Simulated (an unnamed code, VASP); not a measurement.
**Two plane-wave programs on CsI**

Contents of INCAR:

```
PREC     = Accurate       # precision mode
ENCUT    = 500            # plane-wave cutoff, eV
EDIFF    = 1E-6           # SCF threshold, eV
ISMEAR   = -1             # smearing method
SIGMA    = 0.02           # smearing width, eV
LREAL    = False          # projectors in reciprocal space
LASPH    = True           # aspherical terms in the spheres
NELM     = 120            # most SCF steps
ALGO     = Normal         # electronic algorithm
ISIF     = 2              # what is computed and relaxed
LWAVE    = False          # write WAVECAR
LCHARG   = False          # write CHGCAR
GGA      = PE             # functional
NBANDS   = 15             # bands
GGA_COMPAT= False
```

KPOINTS

```
regular mesh
0
Gamma
  6 6 6
```

The input POSCAR:

```
CsI
1.0
    0.0000000000      3.7475669693      3.7475669693
    3.7475669693      0.0000000000      3.7475669693
    3.7475669693      3.7475669693      0.0000000000
Cs I
1 1
Direct
    0.0000000000      0.0000000000      0.0000000000
    0.5000000000      0.5000000000      0.5000000000
```

Input for the unnamed code:

```yaml
crystal:
  lattice:
    - [0.0, 3.7475669693, 3.7475669693]
    - [3.7475669693, 0.0, 3.7475669693]
    - [3.7475669693, 3.7475669693, 0.0]
  atoms:
    - { symbol: Cs, position: [0.0, 0.0, 0.0] }
    - { symbol: I, position: [0.5, 0.5, 0.5] }
kpoints:
  mp_grid: { grid: [6, 6, 6] }
  band_path:
    path:
      - [0.0, 0.0, 0.0]
      - [0.5, 0.0, 0.5]
      - [0.625, 0.25, 0.625]
      - [0.375, 0.375, 0.75]
      - [0.5, 0.5, 0.5]
      - [0.5, 0.25, 0.75]
    npoints: 1
hamiltonian:
  xc: pbe
scf:
  occupations: { method: fermi_dirac, width: 0.02 }
  n_extra_bands: 4
output:
  forces: true
  stress: true
  eigenvalues: true
```

Change from the starting cell: hydrostatic strain -3.7%.

Alike in both runs: task single point; functional PBE; k mesh 6 × 6 × 6; occupations fermi-dirac, width 0.02 eV; no spin polarisation.

```csv
,VASP,unnamed code
version,VASP 6.6.1,unnamed code
potentials or method,"VASP PAW PBE potentials, release 64 (Cs_sv, I)","plane waves, PAW"
plane-wave cutoff (eV),500,420
valence electrons in the cell,16,26
```

|  | VASP | unnamed code | unnamed code less VASP |
| --- | --- | --- | --- |
| gap on the k mesh at the Fermi level (eV) | 4.17 | 4.18 | +0.014 |
| pressure (GPa) | 1.7 | 1.7 | -0.04 |

The functional is the same, so the differences come from potentials, cutoffs and numerics. VASP's potentials hold 16 valence electrons a cell and the unnamed code's 26, so a difference there can come from the potentials and not from the codes.

Neither program's run includes spin-orbit coupling.

Cost of the runs:

|  | unnamed code | VASP |
| --- | --- | --- |
| wall time | 2 s | not given |
| run on | 4 threads | 1 core |
| processor | Arm Neoverse N1 | Intel Xeon 8259CL |
| launch command | `dft run input.yaml --threads 4 --pin off --max-ram 3686MiB --backend cpu --events-out ev --progress --plain --runs-dir out` | `mpirun -np 1 vasp_std > vasp.out` |

Each time is that of a single run on a host shared with other jobs, which can slow it. A run may also have computed things that aren't shown. The unnamed code was a development build.
